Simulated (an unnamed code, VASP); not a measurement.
## SnO in VASP and in the unnamed code

```
Sn O
1.0
     3.93973    0.00000    0.00000
     0.00000    3.37629    0.00000
     0.00000    0.00000   22.82681
Sn O
4 4
Direct
  0.12895 0.25000 0.31382
  0.62895 0.75000 0.19714
  0.00395 0.00000 0.59697
  0.50395 0.50000 0.48029
  0.43105 0.75000 0.28463
  0.93105 0.25000 0.22632
  0.30605 0.50000 0.56778
  0.80605 0.00000 0.50947
```

Alike in both runs: task single point; functional PBE; dispersion D3(BJ); k mesh 7 × 8 × 1; occupations gaussian, width 0.05 eV; no spin polarisation.

```csv
,VASP,unnamed code
version,VASP 6.6.1,unnamed code
potentials or method,"VASP PAW PBE potentials, release 64 (Sn_d, O), cutoff 520 eV","scalar-relativistic, plane waves, PAW"
valence electrons in the cell,80,80
```

The unnamed code gave:

- gap on the k mesh at the Fermi level (eV): 2.21
- least direct gap on the mesh (eV): 2.28
- rms of the force components (eV/Å): 0.029

**Question.** Estimate VASP's values.

**Answer.** gap on the k mesh at the Fermi level (eV): 2.20; least direct gap on the mesh (eV): 2.27; rms of the force components (eV/Å): 0.055.

The unnamed code's warnings: xc potential rough in thin density.

Cost of the runs:

- unnamed code: 16 s of wall time on 2 threads of an Intel Xeon 6975P-C (Granite Rapids), started by `dft run input.yaml --threads 2 --pin off --max-ram 6144MiB --backend cpu --events-out ev --progress --plain --runs-dir out`.

Each time is that of a single run on a host shared with other jobs, which can slow it. A run may also have computed things that aren't shown. The unnamed code was a development build. These times show the scale of the cost.
